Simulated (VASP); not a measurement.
## BeTe4: single point with PBE

Crystal: BeTe4.

```
Be Te
1.0
     3.64958    0.44384    0.36120
    -0.62365    5.12021   -0.72540
    -0.52683   -1.79988    7.98557
Be Te
1 4
Direct
  0.00000 0.00000 0.50000
  0.00000 0.50000 0.50000
  0.50000 0.00000 0.00000
  0.49838 0.75472 0.27407
  0.50162 0.24528 0.72593
```

The cell was generated, and may not be a known phase.

```
Program                : VASP 6.6.1
Task                   : single point
Functional             : PBE
Potentials or basis    : VASP PAW PBE potentials, release 64 (Be, Te)
Cutoff                 : 600 eV
k mesh                 : 5 × 3 × 2
Occupations            : gaussian, width 0.2 eV
Spin                   : no spin polarisation
Dipole correction      : no
Further INCAR settings : ALGO = Normal; EDIFF = 1e-06; NBANDS = 21
```

```json
{"Pressure": "-0.1 GPa", "Largest force": "0.028 eV/Å", "Band gap on the k mesh": "zero (bands 13 and 14 overlap by 2.33 eV)"}
```

Forces on the atoms (eV/Å):
```
Be   0.000  0.000  0.000
Te   0.000  0.000  0.000
Te   0.000  0.000  0.000
Te   0.006 -0.001  0.027
Te  -0.006  0.001 -0.027
```

Stress tensor (GPa, compression positive):
```
-0.16  0.05 -0.06
 0.05 -0.10 -0.03
-0.06 -0.03  0.04
```

Levels at points of the mesh, in eV from the Fermi level:
```csv
k point,band 11,band 12,band 13,band 14,band 15,band 16
"(0.00, 0.00, 0.00)",-1.16,-0.74,0.16,0.82,1.88,2.24
"(0.00, 0.00, 0.50)",-1.57,-0.35,1.49,1.58,1.70,2.07
```

Wall time 44 s on 1 thread of Intel(R) Xeon(R) Processor (Emerald Rapids), with other jobs on the host, peak memory 0.3 GiB.

Caveat: the k points lie up to 0.43 Å⁻¹ apart, too coarse for converged energies and pressures of a metal; spin-orbit coupling is left out, which moves the levels of the heavy elements.
